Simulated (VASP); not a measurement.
The system is FeO.

```
Fe O
1.0
     0.00000    1.98223    1.98223
     1.98223    0.00000    1.98223
     1.98223    1.98223    0.00000
Fe O
1 1
Direct
  0.00000 0.00000 0.00000
  0.50000 0.50000 0.50000
```

Base run:

* Program: VASP 6.6.1
* Functional: LDA
* Potentials or basis: VASP PAW LDA potentials, release 64 (Fe, O)
* Cutoff: 600 eV
* k mesh: 8 × 8 × 8
* Occupations: fermi-dirac, width 0.1 eV
* Spin: no spin polarisation

Its results: band gap on the k mesh zero (band 7 reaches 8.58 eV, above the bottom of band 8 at 7.03 eV); pressure 7.7 GPa.

The run is repeated on the same cell with these changes: functional from LDA to PBE; potentials or basis from VASP PAW LDA potentials, release 64 (Fe, O) to VASP PAW PBE potentials, release 64 (Fe, O). What comes out?

Band gap on the k mesh zero (band 7 reaches 8.74 eV, above the bottom of band 8 at 7.44 eV); pressure 30.9 GPa.

Caveats: the run has no spin polarisation; semilocal functionals often make such compounds metallic where correlation or magnetic order opens a gap, which also shifts bond lengths.

Wall-clock times with 2 atoms in the input: LDA single point, 13 s; PBE single point, 14 s. They ran on one MPI rank of Intel Xeon 8259CL. Launch command: `mpirun -np 1 vasp_std > vasp.out`. This isn't a like-for-like benchmark. The hosts were shared, so the times are rough.
